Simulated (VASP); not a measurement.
# RaF2 (P-3m1) in VASP: further runs

RaF2 is run at these levels: PBE; tasks: single point, relaxation of shape and atoms at fixed volume.

All numbers are computed with VASP 6.6.1; they aren't measurements. Logs are shortened: lines on timing, memory, paths and dates and some standing lists are left out, and cuts for length are marked.

### 1 The cell of the first run

The structure is trigonal, space group P-3m1 (No. 164). Conventional cell: a = 4.355 Å, b = 4.355 Å, c = 5.842 Å, α = 90.00°, β = 90.00°, γ = 120.00°. Ra (site symmetry -3m) has 6 F at 2.70 Å within 3.6 Å. F (site symmetry 3m) has 3 Ra at 2.70 Å and 3 F at 3.20 Å within 3.6 Å.

### 2 Single point, PBE

Contents of INCAR:

```
SYSTEM = RaF2
PREC = Accurate
ENCUT = 520
EDIFF = 1E-6
ISMEAR = 0
SIGMA = 0.05
LREAL = .False.
LASPH = .True.
NELM = 100
ALGO = Normal
ISIF = 2
LWAVE = .False.
LCHARG = .True.
GGA = PE
LELF = .True.
LVHAR = .True.
NBANDS = 19
```

Contents of KPOINTS:

```
Automatic mesh
0
Gamma
  6 6 4
  0 0 0
```

Contents of POSCAR:

```
RaF2
1.0
    4.3547798490      0.0000000000      0.0000000000
   -2.1773899245      3.7713499771      0.0000000000
    0.0000000000      0.0000000000      5.8419323354
Ra F
1 2
Direct
    0.0000000000      0.0000000000      0.0000000000
    0.3333333333      0.6666666667      0.1689702478
    0.6666666667      0.3333333333      0.8310297522
```

Potentials or basis: VASP PAW PBE potentials, release 64 (Ra_sv, F).

On the command line:

```bash
$ cat potpaw_PBE.64/Ra_sv/POTCAR potpaw_PBE.64/F/POTCAR > POTCAR
$ mpirun -np 1 vasp_std > vasp.out
```

OUTCAR:

```text
SYSTEM = RaF2
   PREC = Accurate
   ENCUT = 520
   EDIFF = 1E-6
   ISMEAR = 0
   LREAL = .False.
   LASPH = .True.
   NELM = 100
   ISIF = 2
   GGA = PE

 ion  position               nearest neighbor table
   1  0.000  0.000  0.000-   2 2.70   3 2.70   2 2.70   3 2.70   3 2.70   2 2.70
   2  0.333  0.667  0.169-   1 2.70   1 2.70   1 2.70
   3  0.667  0.333  0.831-   1 2.70   1 2.70   1 2.70

  LATTYP: Found a hexagonal cell.
 ALAT       =     4.3547798490
 C/A-ratio  =     1.3414988904

  Lattice vectors:

 A1 = (   4.3547798490,   0.0000000000,   0.0000000000)
 A2 = (  -2.1773899245,   3.7713499771,   0.0000000000)
 A3 = (   0.0000000000,   0.0000000000,   5.8419323354)

Analysis of symmetry for initial positions (statically):
=====================================================================
 Subroutine PRICEL returns:
 Original cell was already a primitive cell.

 Routine SETGRP: Setting up the symmetry group for a
 hexagonal supercell.

 Subroutine GETGRP returns: Found 12 space group operations
 (whereof 12 operations were pure point group operations)
 out of a pool of 24 trial point group operations.

The static configuration has the point symmetry D_3d.

Analysis of symmetry for dynamics (positions and initial velocities):
=====================================================================
 Subroutine PRICEL returns:
 Original cell was already a primitive cell.

 Routine SETGRP: Setting up the symmetry group for a
 hexagonal supercell.

 Subroutine GETGRP returns: Found 12 space group operations
 (whereof 12 operations were pure point group operations)
 out of a pool of 24 trial point group operations.

The dynamic configuration has the point symmetry D_3d.

 Subroutine INISYM returns: Found 12 space group operations
 (whereof 12 operations are pure point group operations),
 and found     1 'primitive' translations

----------------------------------------------------------------------------------------

                                     Primitive cell

  volume of cell :      95.9444

  direct lattice vectors                    reciprocal lattice vectors
     4.354779849  0.000000000  0.000000000     0.229632733  0.132578520  0.000000000
    -2.177389924  3.771349977  0.000000000     0.000000000  0.265157041  0.000000000
     0.000000000  0.000000000  5.841932335     0.000000000  0.000000000  0.171176238

  length of vectors
     4.354779849  4.354779849  5.841932335     0.265157041  0.265157041  0.171176238

  position of ions in fractional coordinates (direct lattice)
     0.000000000  0.000000000  0.000000000
     0.333333333  0.666666667  0.168970248
     0.666666667  0.333333333  0.831029752

  ion indices of the primitive-cell ions
   primitive index   ion index
                 1           1
                 2           2
                 3           3

----------------------------------------------------------------------------------------

 KPOINTS: Automatic mesh

Automatic generation of k-mesh.
 Grid dimensions read from file:
 generate k-points for:    6    6    4

 Generating k-lattice:

  Cartesian coordinates                     Fractional coordinates (reciprocal lattice)
     0.038272122  0.022096420  0.000000000     0.166666667  0.000000000  0.000000000
     0.000000000  0.044192840  0.000000000     0.000000000  0.166666667  0.000000000
     0.000000000  0.000000000  0.042794060     0.000000000  0.000000000  0.250000000

  Length of vectors
     0.044192840  0.044192840  0.042794060

  Shift w.r.t. Gamma in fractional coordinates (k-lattice)
     0.000000000  0.000000000  0.000000000

 Subroutine IBZKPT returns following result:
 ===========================================

 Found     24 irreducible k-points:

 Following reciprocal coordinates:
            Coordinates               Weight
  0.000000  0.000000  0.000000      1.000000
  0.166667 -0.000000  0.000000      6.000000
  0.333333  0.000000  0.000000      6.000000
  0.500000  0.000000  0.000000      3.000000
  0.166667  0.166667  0.000000      6.000000
  0.333333  0.166667  0.000000     12.000000
[... 16 lines left out ...]
  0.333333  0.166667  0.500000     12.000000
  0.333333  0.333333  0.500000      2.000000
   k-points           NKPTS =     24   k-points in BZ     NKDIM =     24   number of bands    NBANDS=     19
   number of dos      NEDOS =    301   number of ions     NIONS =      3
   total plane-waves  NPLWV =  49152
   dimension x,y,z NGX =    32 NGY =   32 NGZ =   48
   dimension x,y,z NGXF=    64 NGYF=   64 NGZF=   96
   ions per type =               1   2
   NGX,Y,Z   is equivalent  to a cutoff of  12.22, 12.22, 13.66 a.u.
   NGXF,Y,Z  is equivalent  to a cutoff of  24.43, 24.43, 27.32 a.u.
 SYSTEM =  RaF2
   PREC   = accura    normal or accurate (medium, high low for compatibility)
   ISTART =      0    job   : 0-new  1-cont  2-samecut
   ICHARG =      2    charge: 1-file 2-atom 10-const
   ISPIN  =      1    spin polarized calculation?
   LNONCOLLINEAR =      F non collinear calculations
   LSORBIT =      F    spin-orbit coupling
   LASPH  =      T    aspherical Exc in radial PAW
   ENCUT  =  520.0 eV  38.22 Ry    6.18 a.u.   8.10  8.10 10.86*2*pi/ulx,y,z
   NELM   =    100;   NELMIN=  2; NELMDL= -5     # of ELM steps
   EDIFF  = 0.1E-05   stopping-criterion for ELM
   LREAL  =      F    real-space projection
   EDIFFG = 0.1E-04   stopping-criterion for IOM
   NSW    =      0    number of steps for IOM
   IBRION =     -1    ionic relax: 0-MD 1-quasi-New 2-CG
   NFREE  =      0    steps in history (QN), initial steepest desc. (CG)
   ISIF   =      2    stress and relaxation
   ISYM   =      2    0-nonsym 1-usesym 2-fastsym
   POTIM  = 0.5000    time-step for ionic-motion
   TEBEG  =    0.0;   TEEND  =   0.0 temperature during run
   PSTRESS=    0.0 pullay stress
   NELECT =      24.0000    total number of electrons
   NUPDOWN=      -1.0000    fix difference up-down
   EMIN   =  10.00;   EMAX   =-10.00  energy-range for DOS
[... 5 lines left out ...]
     AMIX     =   0.40;   BMIX     =  1.00
     AMIX_MAG =   1.60;   BMIX_MAG =  1.00
  volume/ion in A,a.u.               =      31.98       215.82
  Fermi-wavevector in a.u.,A,eV,Ry     =   1.031507  1.949265 14.476682  1.064006
  Thomas-Fermi vector in A             =   2.165658
   LORBIT       =      0    0 simple, 1 ext, 2 COOP (PROOUT), +10 PAW based schemes
   GGA     = PE    functional components
   LHFCALC =     F    Hartree Fock is set to
   AEXX    =    0.0000 exact exchange contribution
   IVDW    =     0    specifies the selected vdW correction
   LEPSILON=     F    determine dielectric tensor
   LRPA    =     F    only Hartree local field effects (RPA)
 non-spin polarized calculation
 Gauss-broadening in eV      SIGMA  =   0.05
  energy-cutoff  :      520.00
  volume of cell :       95.94
 maximum number of plane-waves:      2596
   NGX = 17   NGY = 17   NGZ = 21

 number of electron      23.9999988 magnetization

 Free energy of the ion-electron system (eV)
  ---------------------------------------------------
  ext. energy  EPLUGINS =         0.00000000
  ---------------------------------------------------
  free energy    TOTEN  =       -15.78522441 eV

  energy without entropy =      -15.78522441  energy(sigma->0) =      -15.78522441

 E-fermi :  -2.5401     XC(G=0):  -6.7826

 val. band max:       -2.8717118635   @ k =   0.5000   0.0000   0.5000
 cond. band min:       2.2552062136   @ k =   0.0000   0.0000   0.0000
 fundamental gap:      5.1269180771
 Fermi energy:        -2.5400585508

 k-point     1 :       0.0000    0.0000    0.0000
  band No.  band energies     occupation
      1     -28.1913      2.00000
      2     -21.8651      2.00000
      3     -21.8305      2.00000
      4      -9.9218      2.00000
      5      -9.7297      2.00000
      6      -9.7297      2.00000
[... 11 lines left out ...]
     18       9.3014      0.00000
     19       9.3014      0.00000

 k-point     2 :       0.1667   -0.0000    0.0000
  band No.  band energies     occupation
      1     -28.1688      2.00000
      2     -21.8771      2.00000
      3     -21.8653      2.00000
      4      -9.9833      2.00000
      5      -9.8140      2.00000
      6      -9.7616      2.00000
[... 11 lines left out ...]
     18       9.0497      0.00000
     19       9.3245      0.00000

 k-point     3 :       0.3333    0.0000    0.0000
  band No.  band energies     occupation
      1     -28.1228      2.00000
      2     -21.9626      2.00000
      3     -21.8734      2.00000
      4     -10.1385      2.00000
      5      -9.9714      2.00000
      6      -9.7744      2.00000
[... 11 lines left out ...]
     18       9.0067      0.00000
     19       9.3627      0.00000

 k-point     4 :       0.5000    0.0000    0.0000
  band No.  band energies     occupation
      1     -28.0993      2.00000
      2     -22.0067      2.00000
      3     -21.8762      2.00000
      4     -10.2157      2.00000
      5     -10.0453      2.00000
      6      -9.7735      2.00000
[... 11 lines left out ...]
     18       9.1711      0.00000
     19       9.3211      0.00000

 k-point     5 :       0.1667    0.1667    0.0000
  band No.  band energies     occupation
      1     -28.1344      2.00000
      2     -21.9298      2.00000
      3     -21.8826      2.00000
      4     -10.0973      2.00000
      5      -9.8574      2.00000
      6      -9.8550      2.00000
[... 11 lines left out ...]
     18       8.7633      0.00000
     19       9.0382      0.00000
[... 334 lines left out ...]
      2     -22.0058      2.00000
      3     -21.8768      2.00000
      4     -10.2340      2.00000
      5     -10.0430      2.00000
      6      -9.7789      2.00000
[... 11 lines left out ...]
     18       7.7819      0.00000
     19       9.7286      0.00000

 k-point    22 :       0.1667    0.1667    0.5000
  band No.  band energies     occupation
      1     -28.1341      2.00000
      2     -21.9284      2.00000
      3     -21.8842      2.00000
      4     -10.1152      2.00000
      5      -9.8614      2.00000
      6      -9.8544      2.00000
[... 11 lines left out ...]
     18       8.0659      0.00000
     19       9.0807      0.00000

 k-point    23 :       0.3333    0.1667    0.5000
  band No.  band energies     occupation
      1     -28.0992      2.00000
      2     -21.9825      2.00000
      3     -21.9010      2.00000
      4     -10.1907      2.00000
      5     -10.0098      2.00000
      6      -9.8688      2.00000
[... 11 lines left out ...]
     18       7.9895      0.00000
     19       9.2767      0.00000

 k-point    24 :       0.3333    0.3333    0.5000
  band No.  band energies     occupation
      1     -28.0874      2.00000
      2     -21.9537      2.00000
      3     -21.9537      2.00000
      4     -10.1300      2.00000
      5     -10.0139      2.00000
      6     -10.0139      2.00000
[... 11 lines left out ...]
     18       7.4498      0.00000
     19       9.4499      0.00000

------------------------ aborting loop because EDIFF is reached ----------------------------------------

  FORCE on cell =-STRESS in cart. coord.  units (eV):
  Direction    XX          YY          ZZ          XY          YZ          ZX
  --------------------------------------------------------------------------------------
  -------------------------------------------------------------------------------------
  Total       -0.0249463     -0.0249463     -0.0629032      0.0000000      0.0000000     -0.0000000
  in kB       -0.4165791     -0.4165791     -1.0504211      0.0000000      0.0000000     -0.0000000
  external PRESSURE =      -0.6278598 kB  Pullay stress =       0.0000000 kB

 VOLUME and BASIS-vectors are now :
 -----------------------------------------------------------------------------
  energy-cutoff  :      520.00
  volume of cell :       95.94
      direct lattice vectors                 reciprocal lattice vectors
     4.354779849  0.000000000  0.000000000     0.229632733  0.132578520  0.000000000
    -2.177389924  3.771349977  0.000000000     0.000000000  0.265157041  0.000000000
     0.000000000  0.000000000  5.841932335     0.000000000  0.000000000  0.171176238

 POSITION                                       TOTAL-FORCE (eV/Angst)
 -----------------------------------------------------------------------------------
      0.00000      0.00000      0.00000         0.000000      0.000000      0.000000
     -0.00000      2.51423      0.98711        -0.000000      0.000000      0.010527
      2.17739      1.25712      4.85482         0.000000     -0.000000     -0.010527
 -----------------------------------------------------------------------------------
    total drift:                               -0.000000      0.000000      0.000000

  FREE ENERGIE OF THE ION-ELECTRON SYSTEM (eV)
  ---------------------------------------------------
  free  energy   TOTEN  =       -15.7852244140 eV

  energy  without entropy=      -15.7852244140  energy(sigma->0) =      -15.78522441
```

It took 35 s on 1 thread of AMD EPYC 7R13 (Zen 3), shared host; peak memory 0.21 GiB.

Results:

* Free energy: -15.7852 eV
* Pressure: -0.1 GPa
* Largest force: 0.011 eV/Å
* Band gap on the k mesh: 5.13 eV (least direct gap 5.23 eV)

Forces on the atoms (eV/Å):
```
Ra   0.000  0.000  0.000
F    0.000  0.000  0.011
F    0.000  0.000 -0.011
```

Levels at points of the mesh, in eV from the valence-band top:
```tsv
k point	band 10	band 11	band 12	band 13	band 14	band 15
(0.00, 0.00, 0.00)	-0.33	-0.11	-0.11	5.13	8.90	9.45
(0.50, 0.00, 0.00)	-0.33	-0.11	-0.01	6.90	7.86	8.69
(0.00, 0.00, 0.50)	-0.45	-0.12	-0.12	7.03	7.13	9.29
(0.50, 0.00, 0.50)	-0.27	-0.14	0.00	7.36	8.89	9.00
```

Caveat: spin-orbit coupling is left out, which moves the levels of the heavy elements.

### 3 Relaxation of shape and atoms at fixed volume, PBE

Contents of INCAR:

```
PREC = Accurate
ENCUT = 600
EDIFF = 1E-7
ISMEAR = 0
SIGMA = 0.05
LREAL = False
LASPH = True
NELM = 100
ALGO = Normal
ISIF = 4
LWAVE = False
LCHARG = False
GGA = PE
IBRION = 2
NSW = 60
EDIFFG = -0.01
```

Contents of KPOINTS:

```
regular mesh
0
Gamma
  6 6 4
```

POSCAR is that of step 2.

Potentials or basis: VASP PAW PBE potentials, release 64 (Ra_sv, F).

On the command line:

```bash
$ cat potpaw_PBE.64/Ra_sv/POTCAR potpaw_PBE.64/F/POTCAR > POTCAR
$ mpirun -np 1 vasp_std > vasp.out
```

Run time: 39 s. Hardware: 1 thread of AMD EPYC 7R13 (Zen 3), shared host; peak memory 0.24 GiB.

It converged, with:

* Free energy: -15.7881 eV
* Pressure after relaxing: -0.1 GPa
* Largest force after relaxing: 0.010 eV/Å
* Band gap on the k mesh: 5.13 eV (least direct gap 5.24 eV)

Forces on the atoms (eV/Å):
```
Ra   0.000  0.000  0.000
F    0.000  0.000  0.010
F    0.000  0.000 -0.010
```

Final structure:
```
CELL_PARAMETERS angstrom
4.35478 0.00000 0.00000
-2.17739 3.77135 0.00000
0.00000 0.00000 5.84193
ATOMIC_POSITIONS crystal
Ra 0.00000 0.00000 0.00000
F 0.33333 0.66667 0.16897
F 0.66667 0.33333 0.83103
```

Levels at points of the mesh, in eV from the valence-band top:
| k point | band 10 | band 11 | band 12 | band 13 | band 14 | band 15 |
| --- | --- | --- | --- | --- | --- | --- |
| (0.00, 0.00, 0.00) | -0.33 | -0.11 | -0.11 | 5.13 | 8.90 | 9.45 |
| (0.50, 0.00, 0.00) | -0.33 | -0.11 | -0.01 | 6.90 | 7.86 | 8.69 |
| (0.00, 0.00, 0.50) | -0.45 | -0.12 | -0.12 | 7.03 | 7.13 | 9.30 |
| (0.50, 0.00, 0.50) | -0.27 | -0.14 | 0.00 | 7.36 | 8.89 | 9.00 |

Caveat: the relaxation stopped at its first step, so nothing moved; spin-orbit coupling is left out, which moves the levels of the heavy elements.
